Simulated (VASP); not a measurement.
# TiB2 (P6/mmm) in VASP: further runs, part 2 of 3

VASP 6.6.1. Earlier steps stand in the parts before.

### 4 Electric field gradients, PBEsol

This run uses another cell than the first one, of 8.55 Å³/atom.

Input file INCAR:

```
  PREC = Accurate
  ENCUT = 520
  EDIFF = 1E-8
  ISMEAR = -1
  SIGMA = 0.08
  LREAL = False
  LASPH = True
  NELM = 80
  ALGO = Normal
  ISIF = 2
  LWAVE = False
  LCHARG = False
  GGA = PS
  LEFG = True
  NBANDS = 16
```

Input file KPOINTS:

```
regular mesh
0
Gamma
  15 15 13
```

Input file POSCAR:

```
TiB2
1.0
    3.0291982016      0.0000000000      0.0000000000
   -1.5145991008      2.6233625957      0.0000000000
    0.0000000000      0.0000000000      3.2284000000
Ti B
1 2
Direct
    0.0000000000      0.0000000000      0.0000000000
    0.3333333333      0.6666666667      0.5000000000
    0.6666666667      0.3333333333      0.5000000000
```

Potentials or basis: VASP PAW PBE potentials, release 64 (Ti_sv, B).

Launch:

```bash
$ cat potpaw_PBE.64/Ti_sv/POTCAR potpaw_PBE.64/B/POTCAR > POTCAR
$ mpirun -np 1 vasp_std > vasp.out
```

OUTCAR:

```text
PREC = Accurate
   ENCUT = 520
   EDIFF = 1E-8
   ISMEAR = -1
   LREAL = False
   LASPH = True
   NELM = 80
   ISIF = 2
   GGA = PS

 ion  position               nearest neighbor table
   1  0.000  0.000  0.000-   2 2.38   3 2.38   2 2.38   3 2.38   3 2.38   3 2.38   2 2.38   2 2.38
                             3 2.38   3 2.38   2 2.38   2 2.38
   2  0.333  0.667  0.500-   3 1.75   3 1.75   3 1.75   1 2.38   1 2.38   1 2.38   1 2.38   1 2.38
                             1 2.38
   3  0.667  0.333  0.500-   2 1.75   2 1.75   2 1.75   1 2.38   1 2.38   1 2.38   1 2.38   1 2.38
                             1 2.38

  LATTYP: Found a hexagonal cell.
 ALAT       =     3.0291982016
 C/A-ratio  =     1.0657605693

  Lattice vectors:

 A1 = (   3.0291982016,   0.0000000000,   0.0000000000)
 A2 = (  -1.5145991008,   2.6233625957,   0.0000000000)
 A3 = (   0.0000000000,   0.0000000000,   3.2284000000)

Analysis of symmetry for initial positions (statically):
=====================================================================
 Subroutine PRICEL returns:
 Original cell was already a primitive cell.

 Routine SETGRP: Setting up the symmetry group for a
 hexagonal supercell.

 Subroutine GETGRP returns: Found 24 space group operations
 (whereof 24 operations were pure point group operations)
 out of a pool of 24 trial point group operations.

The static configuration has the point symmetry D_6h.

Analysis of symmetry for dynamics (positions and initial velocities):
=====================================================================
 Subroutine PRICEL returns:
 Original cell was already a primitive cell.

 Routine SETGRP: Setting up the symmetry group for a
 hexagonal supercell.

 Subroutine GETGRP returns: Found 24 space group operations
 (whereof 24 operations were pure point group operations)
 out of a pool of 24 trial point group operations.

The dynamic configuration has the point symmetry D_6h.

 Subroutine INISYM returns: Found 24 space group operations
 (whereof 24 operations are pure point group operations),
 and found     1 'primitive' translations

----------------------------------------------------------------------------------------

                                     Primitive cell

  volume of cell :      25.6551

  direct lattice vectors                    reciprocal lattice vectors
     3.029198202  0.000000000  0.000000000     0.330120360  0.190595079  0.000000000
    -1.514599101  2.623362596  0.000000000     0.000000000  0.381190157  0.000000000
     0.000000000  0.000000000  3.228400000     0.000000000  0.000000000  0.309750960

  length of vectors
     3.029198202  3.029198202  3.228400000     0.381190157  0.381190157  0.309750960

  position of ions in fractional coordinates (direct lattice)
     0.000000000  0.000000000  0.000000000
     0.333333333  0.666666667  0.500000000
     0.666666667  0.333333333  0.500000000

  ion indices of the primitive-cell ions
   primitive index   ion index
                 1           1
                 2           2
                 3           3

[... 86 lines left out ...]
   ISMEAR =    -1;   SIGMA  =   0.08  broadening in eV -4-tet -1-fermi 0-gaus
   EFERMI_NEDOS =   21; number of points for ismear=-14 and -15
   IALGO  =     38    algorithm
   IMIX   =      4    mixing-type and parameters
     AMIX     =   0.40;   BMIX     =  1.00
     AMIX_MAG =   1.60;   BMIX_MAG =  1.00
  volume/ion in A,a.u.               =       8.55        57.71
  Fermi-wavevector in a.u.,A,eV,Ry     =   1.454704  2.748991 28.792144  2.116163
  Thomas-Fermi vector in A             =   2.571824
   LORBIT       =      0    0 simple, 1 ext, 2 COOP (PROOUT), +10 PAW based schemes
   GGA     = PS    functional components
   LHFCALC =     F    Hartree Fock is set to
   AEXX    =    0.0000 exact exchange contribution
   IVDW    =     0    specifies the selected vdW correction
   LEPSILON=     F    determine dielectric tensor
   LRPA    =     F    only Hartree local field effects (RPA)
 non-spin polarized calculation
  energy-cutoff  :      520.00
  volume of cell :       25.66
 maximum number of plane-waves:       721
 NGX is ok and might be reduce to    24

 number of electron      18.0000002 magnetization

 Free energy of the ion-electron system (eV)
  ---------------------------------------------------
  ext. energy  EPLUGINS =         0.00000000
  ---------------------------------------------------
  free energy    TOTEN  =       -25.78696372 eV

  energy without entropy =      -25.77890541  energy(sigma->0) =      -25.78293456

 E-fermi :   9.9176     XC(G=0): -12.8720

 val. band max:        9.8954250707   @ k =   0.0000   0.0000   0.3846
 cond. band min:       9.9187291520   @ k =   0.2000   0.2000   0.0769
 fundamental gap:      0.0233040813
 Fermi energy:         9.9176266109

 k-point     1 :       0.0000    0.0000    0.0000
  band No.  band energies     occupation
      1     -46.7932      2.00000
      2     -23.2542      2.00000
      3     -22.9310      2.00000
      4     -22.9310      2.00000
      5      -3.5633      2.00000
      6       7.3137      2.00000
[... 433 lines left out ...]
      3     -23.1780      2.00000
      4     -23.1170      2.00000
      5       1.0494      2.00000
      6       1.1267      2.00000
[... 8 lines left out ...]
     15      18.6794      0.00000
     16      19.8739      0.00000

 [... further k-points ...]

------------------------ aborting loop because EDIFF is reached ----------------------------------------

  FORCE on cell =-STRESS in cart. coord.  units (eV):
  Direction    XX          YY          ZZ          XY          YZ          ZX
  --------------------------------------------------------------------------------------
  -------------------------------------------------------------------------------------
  Total       -0.6087899     -0.6087899     -1.0772896      0.0000000     -0.0000000      0.0000000
  in kB      -38.0193473    -38.0193473    -67.2774755      0.0000000     -0.0000000      0.0000000
  external PRESSURE =     -47.7720567 kB  Pullay stress =       0.0000000 kB

 VOLUME and BASIS-vectors are now :
 -----------------------------------------------------------------------------
  energy-cutoff  :      520.00
  volume of cell :       25.66
      direct lattice vectors                 reciprocal lattice vectors
     3.029198202  0.000000000  0.000000000     0.330120360  0.190595079  0.000000000
    -1.514599101  2.623362596  0.000000000     0.000000000  0.381190157  0.000000000
     0.000000000  0.000000000  3.228400000     0.000000000  0.000000000  0.309750960

 POSITION                                       TOTAL-FORCE (eV/Angst)
 -----------------------------------------------------------------------------------
      0.00000      0.00000      0.00000         0.000000      0.000000      0.000000
     -0.00000      1.74891      1.61420        -0.000000      0.000000     -0.000000
      1.51460      0.87445      1.61420        -0.000000      0.000000      0.000000
 -----------------------------------------------------------------------------------
    total drift:                               -0.000000      0.000000      0.000000

  FREE ENERGIE OF THE ION-ELECTRON SYSTEM (eV)
  ---------------------------------------------------
  free  energy   TOTEN  =       -25.7869637180 eV

  energy  without entropy=      -25.7789054084  energy(sigma->0) =      -25.78293456

 Electric field gradients (V/A^2)
---------------------------------------------------------------------
 ion       V_xx      V_yy      V_zz      V_xy      V_xz      V_yz
---------------------------------------------------------------------
   1      -9.326    -9.328    18.654    -0.001     0.000     0.000
   2      -2.326    -2.326     4.653     0.000     0.000    -0.000
   3      -2.326    -2.326     4.653     0.000     0.000     0.000
---------------------------------------------------------------------

 Electric field gradients after diagonalization (V/A^2)
 (convention: |V_zz| > |V_xx| > |V_yy|)
----------------------------------------------------------------------
 ion       V_xx      V_yy      V_zz     asymmetry (V_yy - V_xx)/ V_zz
----------------------------------------------------------------------
   1      -9.328    -9.325    18.654       0.000
   2      -2.326    -2.326     4.653       0.000
   3      -2.326    -2.326     4.653       0.000
----------------------------------------------------------------------

           NMR quadrupolar parameters

 Cq : quadrupolar parameter    Cq=e*Q*V_zz/h
 eta: asymmetry parameters     (V_yy - V_xx)/ V_zz
 Q  : nuclear electric quadrupole moment in mb (millibarn)
----------------------------------------------------------------------
 ion       Cq(MHz)       eta       Q (mb)
----------------------------------------------------------------------
   1       0.045       0.000       1.000
   2       0.011       0.000       1.000
   3       0.011       0.000       1.000
----------------------------------------------------------------------
```

Run time: 45 s. Hardware: 1 thread of Intel Xeon Platinum 8488C (Sapphire Rapids), shared host; peak memory 0.19 GiB.

What came out:

- Free energy: -25.7870 eV
- Pressure: -4.8 GPa
- Band gap on the k mesh: zero (bands 9 and 10 overlap by 0.46 eV)
- Largest electric field gradient by atom: Ti +18.7; B +4.7 V/Å²

Electric field gradients, principal values (V/Å²):
```
atom   least  middle  greatest (by size)
1 Ti  -9.325  -9.328              18.654
 2 B  -2.326  -2.326               4.653
 3 B  -2.326  -2.326               4.653
```

Caveat: the cell stands under tension; without QUAD_EFG the Cq values of the log hold for a quadrupole moment of 1 mb, not for the nuclei; the PAW data sets were made with another functional, which shifts forces and pressure a little.

### 5 Electric field gradients, PBEsol (8.64 Å³/atom)

This run uses another cell than the first one, of 8.64 Å³/atom.

Input file INCAR:

```
SYSTEM = TiB2
ALGO = Normal
EDIFF = 1E-8
ENCUT = 520
GGA = PS
ISIF = 2
ISMEAR = -1
LASPH = .TRUE.
LCHARG = .FALSE.
LEFG = .TRUE.
LREAL = .FALSE.
LWAVE = .FALSE.
NBANDS = 16
NELM = 80
PREC = Accurate
SIGMA = 0.08
```

Input file KPOINTS:

```
k-points
0
G
  15 15 13
  0 0 0
```

Input file POSCAR:

```
TiB2
1.0
    3.0392620569      0.0000000000      0.0000000000
   -1.5196310285      2.6320781501      0.0000000000
    0.0000000000      0.0000000000      3.2391256602
Ti B
1 2
Direct
    0.0000000000      0.0000000000      0.0000000000
    0.3333333333      0.6666666667      0.5000000000
    0.6666666667      0.3333333333      0.5000000000
```

Potentials or basis: VASP PAW PBE potentials, release 64 (Ti_sv, B).

Launch:

```bash
$ cat potpaw_PBE.64/Ti_sv/POTCAR potpaw_PBE.64/B/POTCAR > POTCAR
$ mpirun -np 1 vasp_std > vasp.out
```

OUTCAR:

```text
SYSTEM = TiB2
   EDIFF = 1E-8
   ENCUT = 520
   GGA = PS
   ISIF = 2
   ISMEAR = -1
   LASPH = .TRUE.
   LREAL = .FALSE.
   NELM = 80
   PREC = Accurate

 ion  position               nearest neighbor table
   1  0.000  0.000  0.000-   2 2.39   3 2.39   2 2.39   3 2.39   3 2.39   3 2.39   2 2.39   2 2.39
                             3 2.39   3 2.39   2 2.39   2 2.39
   2  0.333  0.667  0.500-   3 1.75   3 1.75   3 1.75   1 2.39   1 2.39   1 2.39   1 2.39   1 2.39
                             1 2.39
   3  0.667  0.333  0.500-   2 1.75   2 1.75   2 1.75   1 2.39   1 2.39   1 2.39   1 2.39   1 2.39
[... 685 lines left out ...]

 Electric field gradients (V/A^2)
---------------------------------------------------------------------
 ion       V_xx      V_yy      V_zz      V_xy      V_xz      V_yz
---------------------------------------------------------------------
   1      -9.267    -9.269    18.536    -0.001     0.000    -0.000
   2      -2.325    -2.325     4.651     0.000     0.000    -0.000
   3      -2.325    -2.325     4.651     0.000     0.000    -0.000
---------------------------------------------------------------------

 Electric field gradients after diagonalization (V/A^2)
 (convention: |V_zz| > |V_xx| > |V_yy|)
----------------------------------------------------------------------
 ion       V_xx      V_yy      V_zz     asymmetry (V_yy - V_xx)/ V_zz
----------------------------------------------------------------------
   1      -9.269    -9.266    18.536       0.000
   2      -2.325    -2.325     4.651       0.000
   3      -2.325    -2.325     4.651       0.000
----------------------------------------------------------------------

           NMR quadrupolar parameters

 Cq : quadrupolar parameter    Cq=e*Q*V_zz/h
 eta: asymmetry parameters     (V_yy - V_xx)/ V_zz
 Q  : nuclear electric quadrupole moment in mb (millibarn)
----------------------------------------------------------------------
 ion       Cq(MHz)       eta       Q (mb)
----------------------------------------------------------------------
   1       0.045       0.000       1.000
   2       0.011       0.000       1.000
   3       0.011       0.000       1.000
----------------------------------------------------------------------
```

stdout:

```text
POSCAR found type information on POSCAR TiB
 POSCAR found :  2 types and       3 ions
 scaLAPACK will be used
 -----------------------------------------------------------------------------
|                                                                             |
|                                                                             |
|     You enforced a specific xc type in the INCAR file but a different       |
|     I HOPE YOU KNOW WHAT YOU ARE DOING!                                     |
|                                                                             |
 -----------------------------------------------------------------------------

 LDA part: xc-table for (Slater+PW92), standard interpolation
 POSCAR, INCAR and KPOINTS ok, starting setup
 FFT: planning ... GRIDC
 FFT: planning ... GRID_SOFT
 FFT: planning ... GRID
 WAVECAR not read
 entering main loop
ion   1

ion   2

ion   3
```

Run time: 44 s. Hardware: 1 thread of Intel Xeon Platinum 8488C (Sapphire Rapids), shared host; peak memory 0.19 GiB.

What came out:

| Quantity | Value |
| --- | --- |
| Free energy | -25.7775 eV |
| Pressure | -7.2 GPa |
| Band gap on the k mesh | zero (bands 9 and 10 overlap by 0.46 eV) |
| Largest electric field gradient by atom | Ti +18.5; B +4.7 V/Å² |

Stress tensor (GPa, compression positive):
```
-6.41  0.00  0.00
 0.00 -6.41  0.00
 0.00  0.00 -8.76
```

Electric field gradients, principal values (V/Å²):
| atom | least | middle | greatest (by size) |
| --- | --- | --- | --- |
| 1 Ti | -9.266 | -9.269 | 18.536 |
| 2 B | -2.325 | -2.325 | 4.651 |
| 3 B | -2.325 | -2.325 | 4.651 |

Caveat: the cell stands under tension; without QUAD_EFG the Cq values of the log hold for a quadrupole moment of 1 mb, not for the nuclei; the PAW data sets were made with another functional, which shifts forces and pressure a little.

(Continued in part 3 of 3.)

The gap in the log of VASP goes by the Fermi energy; the results here count the filled bands.